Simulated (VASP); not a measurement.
Input of a VASP 6.6.1 run:

Contents of INCAR:

```
PREC     = Accurate       # precision mode
ENCUT    = 400            # plane-wave cutoff, eV
EDIFF    = 1E-6           # SCF threshold, eV
ISMEAR   = 0              # smearing method
SIGMA    = 0.1            # smearing width, eV
LREAL    = False          # projectors in reciprocal space
LASPH    = True           # aspherical terms in the spheres
NELM     = 120            # most SCF steps
ALGO     = Normal         # electronic algorithm
ISIF     = 2              # what is computed and relaxed
LWAVE    = False          # write WAVECAR
LCHARG   = False          # write CHGCAR
LDIPOL   = True         
IDIPOL   = 3            
DIPOL    = 0.5 0.5 0.397
GGA      = PE             # functional
IVDW     = 12             # dispersion correction
NBANDS   = 31             # bands
GGA_COMPAT= False        
NELMDL   = -8
```

KPOINTS

```
regular mesh
0
Gamma
  12 12 1
```

POSCAR

```
PtS2
1.0
    3.4282869062      0.0000000000      0.0000000000
   -1.7141434531      2.9689835522      0.0000000000
    0.0000000000      0.0000000000     23.1700237591
Pt S
2 4
Direct
    0.0000000000      0.0000000000      0.2553949017
    1.3333333333      0.6666666667      0.5391672425
    0.3333333333      0.6666666667      0.3165733430
    0.3333333333      0.6666666667      0.1942164603
    1.0000000000      0.0000000000      0.6003456839
    1.0000000000      0.0000000000      0.4779888012
```

Potentials or basis: VASP PAW PBE potentials, release 64 (Pt, S).

Command:

```bash
$ cat potpaw_PBE.64/Pt/POTCAR potpaw_PBE.64/S/POTCAR > POTCAR
$ mpirun -np 1 vasp_std > vasp.out
```

Task: What does it give for the largest force?

Result: 0.218 eV/Å.

Task: Predict the band gap on the k mesh.

Result: Zero (bands 22 and 23 overlap by 0.68 eV).

Task: Predict the dispersion energy per atom.

Result: -0.314 eV.

Forces on the atoms (eV/Å):
```
Pt   0.000  0.000  0.218
Pt   0.000  0.000 -0.218
S    0.000  0.000 -0.019
S    0.000  0.000 -0.032
S    0.000  0.000  0.032
S    0.000  0.000  0.019
```

Caveat: the cell differs from its parent crystal (layers slid over each other); spin-orbit coupling is left out, which moves the levels of the heavy elements.

Time and hardware: the PBE+D3(BJ) single point behind this (6 atoms in its input) needed 2.2 min of wall time on one MPI rank of Intel Xeon (Emerald Rapids). The host was shared with other jobs.
